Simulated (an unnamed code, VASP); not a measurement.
## One calculation of Ta3Se, two programs

```
Ta Se
1.0
     6.05752    0.00000    0.00000
    -3.02876    5.24597    0.00000
     0.00000    0.00000    4.86209
Ta Se
6 2
Cartesian
  3.0288 3.4938 1.2155
  -1.5114 4.3699 3.6466
  1.5174 0.8761 1.2155
  0.0000 1.7522 3.6466
  4.5401 0.8761 1.2155
  1.5114 4.3699 3.6466
  0.0000 3.4973 1.2155
  3.0288 1.7487 3.6466
```

Alike in both runs: task single point; functional r2SCAN; k mesh 3 × 3 × 4; occupations gaussian, width 0.1 eV; collinear spin.

|  | VASP | unnamed code |
| --- | --- | --- |
| version | VASP 6.6.1 | unnamed code |
| potentials or method | VASP PAW PBE potentials, release 64 (Ta_pv, Se) | scalar-relativistic, plane waves, PAW |
| plane-wave cutoff (eV) | 550 | 500 |
| valence electrons in the cell | 78 | 110 |

The unnamed code gave:

* gap on the k mesh at the Fermi level (eV): none
* pressure (GPa): -14.5
* traceless stress, the component that is largest in VASP (GPa): 5.67
* rms of the force components (eV/Å): 0.644
* net moment per atom (μB): 0.00

Task: Which values does VASP return?

Result: gap on the k mesh at the Fermi level (eV): none; pressure (GPa): -14.1; traceless stress, the component that is largest in VASP (GPa): 5.65; rms of the force components (eV/Å): 0.647; net moment per atom (μB): 0.00.

VASP's potentials were made for PBE, not for r2SCAN. Atom by atom the forces differ by 0.003 eV/Å (rms over components). A gap of «none» marks a metal or a gap that the smearing closes. The functional is the same, so the differences come from potentials, cutoffs and numerics. VASP's potentials hold 78 valence electrons a cell and the unnamed code's 110, so a difference there can come from the potentials and not from the codes. The unnamed code's warnings: seeded moment not kept, stability check not made.

The k mesh is coarse, so the values compare programs but aren't converged. Neither program's run includes spin-orbit coupling.

Cost of the runs:

|  | VASP | unnamed code |
| --- | --- | --- |
| wall time | not given | 114 s |
| run on | 1 core | 1 thread |
| processor | virtual AMD Turin | Arm Neoverse N1 |
| launch command | `mpirun -np 1 vasp_std > vasp.out` | `dft run input.yaml --threads 1 --pin off --max-ram 2560MiB --backend cpu --events-out ev --progress --plain --runs-dir out` |

Each time is that of a single run on a shared host, so it is rough. A time includes anything else that the run computed. The unnamed code was a development build.
